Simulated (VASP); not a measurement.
# K16H (a cell with a defect) in VASP: a series of runs, part 2 of 2

VASP 6.6.1. The steps go on from the part before.

### 3 Single point, PBEsol

INCAR

```
ALGO = Normal
EDIFF = 1E-6
ENCUT = 400
GGA = PS
GGA_COMPAT = False
ISIF = 2
ISMEAR = -1
LASPH = True
LCHARG = True
LELF = True
LREAL = False
LVHAR = True
LWAVE = False
NBANDS = 86
NELM = 120
PREC = Accurate
SIGMA = 0.1
```

KPOINTS

```
k-points
0
Gamma
  2 2 2
```

POSCAR

```
K16H
1.0
   10.4600000000      0.0000000000      0.0000000000
    0.0000000000     10.4600000000      0.0000000000
    0.0000000000      0.0000000000     10.4600000000
K H
16 1
Direct
    0.0221431166     -0.0331621415     -0.0000868069
    0.4870525813      0.0063931166      0.0001685468
    0.0130304971      0.5430268642     -0.0000075526
    0.0041129063     -0.0088127151      0.5001533461
    0.2367874761      0.2587666348      0.2456498088
    0.5084302103      0.4921529637      0.0002795411
    0.4895196941      0.0154020076      0.5000122371
    0.7659234226      0.2436942639      0.2388067878
   -0.0107799235      0.5116691205      0.5000735182
    0.2556965583      0.7450971319      0.2363602294
    0.2369596558      0.2588257170      0.7544957935
    0.5035247610      0.4881759082      0.4999348948
    0.7321057361      0.7597337476      0.2513259082
    0.7657673996      0.2437732314      0.7613331740
    0.2557913002      0.7449975143      0.7637798279
    0.7319755258      0.7596433078      0.7488899618
    0.1609660612      0.7538893881      0.0001173996
```

Potentials or basis: VASP PAW PBE potentials, release 64 (K_sv, H).

The run is started by

```sh
cat potpaw_PBE.64/K_sv/POTCAR potpaw_PBE.64/H/POTCAR > POTCAR
mpirun -np 1 vasp_std > vasp.out
```

OUTCAR:

```text
EDIFF = 1E-6
   ENCUT = 400
   GGA = PS
   ISIF = 2
   ISMEAR = -1
   LASPH = True
   LREAL = False
   NELM = 120
   PREC = Accurate

 ion  position               nearest neighbor table
   1  0.022  0.967  1.000-
   2  0.487  0.006  0.000-
   3  0.013  0.543  1.000-
   4  0.004  0.991  0.500-
   5  0.237  0.259  0.246-
   6  0.508  0.492  0.000-
[... 9 lines left out ...]
  16  0.732  0.760  0.749-
  17  0.161  0.754  0.000-

  LATTYP: Found a simple cubic cell.
 ALAT       =    10.4600000000

  Lattice vectors:

 A1 = (  10.4600000000,   0.0000000000,   0.0000000000)
 A2 = (   0.0000000000,  10.4600000000,   0.0000000000)
 A3 = (   0.0000000000,   0.0000000000,  10.4600000000)

Analysis of symmetry for initial positions (statically):
=====================================================================
 Subroutine PRICEL returns:
 Original cell was already a primitive cell.

 Routine SETGRP: Setting up the symmetry group for a
 simple cubic supercell.

 Subroutine GETGRP returns: Found  1 space group operations
 (whereof  1 operations were pure point group operations)
 out of a pool of 48 trial point group operations.

The static configuration has the point symmetry C_1 .

Analysis of symmetry for dynamics (positions and initial velocities):
=====================================================================
 Subroutine PRICEL returns:
 Original cell was already a primitive cell.

 Routine SETGRP: Setting up the symmetry group for a
 simple cubic supercell.

 Subroutine GETGRP returns: Found  1 space group operations
 (whereof  1 operations were pure point group operations)
[... 131 lines left out ...]
   EFERMI_NEDOS =   21; number of points for ismear=-14 and -15
   IALGO  =     38    algorithm
   IMIX   =      4    mixing-type and parameters
     AMIX     =   0.40;   BMIX     =  1.00
     AMIX_MAG =   1.60;   BMIX_MAG =  1.00
  volume/ion in A,a.u.               =      67.32       454.30
  Fermi-wavevector in a.u.,A,eV,Ry     =   0.822241  1.553810  9.198631  0.676080
  Thomas-Fermi vector in A             =   1.933541
   LORBIT       =      0    0 simple, 1 ext, 2 COOP (PROOUT), +10 PAW based schemes
   GGA     = PS    functional components
   LHFCALC =     F    Hartree Fock is set to
   AEXX    =    0.0000 exact exchange contribution
   IVDW    =     0    specifies the selected vdW correction
   LEPSILON=     F    determine dielectric tensor
   LRPA    =     F    only Hartree local field effects (RPA)
 non-spin polarized calculation
  energy-cutoff  :      400.00
  volume of cell :     1144.45
 maximum number of plane-waves:     20840
 NGX is ok and might be reduce to    70
   NGX = 35   NGY = 35   NGZ = 35

 number of electron     144.9999991 magnetization

 Free energy of the ion-electron system (eV)
  ---------------------------------------------------
  ext. energy  EPLUGINS =         0.00000000
  ---------------------------------------------------
  free energy    TOTEN  =       -21.47102041 eV

  energy without entropy =      -20.95441121  energy(sigma->0) =      -21.21271581

 E-fermi :  -0.1917     XC(G=0):  -5.7709

 val. band max:       -0.3713727885   @ k =   0.5000   0.5000   0.5000
 cond. band min:      -0.1606484364   @ k =   0.5000   0.5000   0.0000
 fundamental gap:      0.2107243521
 Fermi energy:        -0.1917295170

 k-point     1 :       0.0000    0.0000    0.0000
  band No.  band energies     occupation
      1     -32.1284      2.00000
      2     -32.1225      2.00000
      3     -32.1061      2.00000
      4     -32.1057      2.00000
      5     -32.0946      2.00000
      6     -32.0940      2.00000
[... 685 lines left out ...]
     83       1.1793      0.00000
     84       1.1972      0.00000
 [bands above 84 left out]

------------------------ aborting loop because EDIFF is reached ----------------------------------------

  FORCE on cell =-STRESS in cart. coord.  units (eV):
  Direction    XX          YY          ZZ          XY          YZ          ZX
  --------------------------------------------------------------------------------------
  -------------------------------------------------------------------------------------
  Total       -0.2498947     -0.3398861     -0.6053330     -0.1104179     -0.0001213      0.0003213
  in kB       -0.3498425     -0.4758268     -0.8474418     -0.1545807     -0.0001699      0.0004498
  external PRESSURE =      -0.5577037 kB  Pullay stress =       0.0000000 kB

 VOLUME and BASIS-vectors are now :
 -----------------------------------------------------------------------------
  energy-cutoff  :      400.00
  volume of cell :     1144.45
      direct lattice vectors                 reciprocal lattice vectors
    10.460000000  0.000000000  0.000000000     0.095602294  0.000000000  0.000000000
     0.000000000 10.460000000  0.000000000     0.000000000  0.095602294  0.000000000
     0.000000000  0.000000000 10.460000000     0.000000000  0.000000000  0.095602294

 POSITION                                       TOTAL-FORCE (eV/Angst)
 -----------------------------------------------------------------------------------
      0.23162     10.11312     10.45909        -0.005562     -0.002281      0.000380
      5.09457      0.06687      0.00176         0.024416      0.016252     -0.000222
      0.13630      5.68006     10.45992        -0.009139     -0.006303      0.000379
      0.04302     10.36782      5.23160         0.002251     -0.002626      0.000075
      2.47680      2.70670      2.56950         0.001779     -0.002839     -0.001476
      5.31818      5.14792      0.00292         0.005768     -0.003927     -0.000320
[... 9 lines left out ...]
      7.65646      7.94587      7.83339        -0.001249     -0.003449     -0.004302
      1.68371      7.88568      0.00123        -0.024340     -0.011162     -0.000983
 -----------------------------------------------------------------------------------
    total drift:                                0.000312      0.001069      0.000092

  FREE ENERGIE OF THE ION-ELECTRON SYSTEM (eV)
  ---------------------------------------------------
  free  energy   TOTEN  =       -21.4710204099 eV

  energy  without entropy=      -20.9544112111  energy(sigma->0) =      -21.21271581
```

OSZICAR:

```text
N       E                     dE             d eps       ncg     rms          rms(c)
DAV:   1     0.100196457130E+04    0.10020E+04   -0.54633E+04  1576   0.111E+03
DAV:   2     0.639307525561E+02   -0.93803E+03   -0.92645E+03  1624   0.349E+02
DAV:   3    -0.166895336112E+02   -0.80620E+02   -0.79655E+02  1864   0.751E+01
DAV:   4    -0.223195836929E+02   -0.56301E+01   -0.56084E+01  2274   0.191E+01
DAV:   5    -0.227137502934E+02   -0.39417E+00   -0.39393E+00  1858   0.328E+00    0.927E+00
DAV:   6    -0.216983202518E+02    0.10154E+01   -0.12913E+00  1544   0.176E+00    0.591E+00
DAV:   7    -0.214635853101E+02    0.23473E+00   -0.16826E+00  1660   0.175E+00    0.208E+00
DAV:   8    -0.214725453998E+02   -0.89601E-02   -0.25496E-01  1742   0.887E-01    0.352E-01
DAV:   9    -0.214701367589E+02    0.24086E-02   -0.31328E-02  1840   0.288E-01    0.192E-01
DAV:  10    -0.214708382740E+02   -0.70152E-03   -0.97622E-03  1778   0.119E-01    0.120E-01
DAV:  11    -0.214710300370E+02   -0.19176E-03   -0.75565E-04  1824   0.670E-02    0.458E-02
DAV:  12    -0.214710185840E+02    0.11453E-04   -0.86319E-05  1706   0.277E-02    0.149E-02
DAV:  13    -0.214710205770E+02   -0.19930E-05   -0.17825E-05  1464   0.112E-02    0.577E-03
DAV:  14    -0.214710204099E+02    0.16717E-06   -0.20608E-06  1034   0.440E-03
   1 F= -.21471020E+02 E0= -.21212716E+02  d E =-.516609E+00
```

stdout:

```text
POSCAR found type information on POSCAR K H
 POSCAR found :  2 types and      17 ions
 scaLAPACK will be used
 -----------------------------------------------------------------------------
|                                                                             |
|                                                                             |
|     You have a (more or less) 'large supercell' and for larger cells it     |
|     might be more efficient to use real-space projection operators.         |
|     Therefore, try LREAL= Auto in the INCAR file.                           |
|     Mind: For very accurate calculation, you might also keep the            |
|     reciprocal projection scheme (i.e. LREAL=.FALSE.).                      |
|                                                                             |
 -----------------------------------------------------------------------------

 -----------------------------------------------------------------------------
|                                                                             |
|                                                                             |
|     You enforced a specific xc type in the INCAR file but a different       |
|     I HOPE YOU KNOW WHAT YOU ARE DOING!                                     |
|                                                                             |
 -----------------------------------------------------------------------------

 LDA part: xc-table for (Slater+PW92), standard interpolation
 POSCAR, INCAR and KPOINTS ok, starting setup
 FFT: planning ... GRIDC
 FFT: planning ... GRID_SOFT
 FFT: planning ... GRID
 WAVECAR not read
 entering main loop
```

It took 13 min on 1 thread of Intel Xeon Platinum 8259CL at 2.50GHz (Skylake/Cascade Lake), shared host; peak memory 0.87 GiB.

What came out:

| Item | Value |
| --- | --- |
| Free energy | -21.4710 eV |
| Pressure | -0.1 GPa |
| Largest force | 0.029 eV/Å |
| Band gap on the k mesh | zero (an odd number of electrons rules out a gap without spin polarisation) |

Forces in eV/Å, atoms in the order of the input:
```
K   -0.006 -0.002  0.000
K    0.024  0.016  0.000
K   -0.009 -0.006  0.000
K    0.002 -0.003  0.000
K    0.002 -0.003 -0.001
K    0.006 -0.004  0.000
K    0.000 -0.001  0.000
K    0.004  0.005  0.009
K    0.009  0.003  0.000
K   -0.002  0.004 -0.011
K    0.002 -0.003  0.001
K   -0.007  0.001  0.000
K   -0.001 -0.003  0.004
K    0.004  0.005 -0.009
K   -0.002  0.005  0.012
K   -0.001 -0.003 -0.004
H   -0.024 -0.011 -0.001
```

Caveat: the PAW data sets were made with another functional, which shifts forces and pressure a little.

The gap in the log of VASP goes by the Fermi energy; the results here count the filled bands.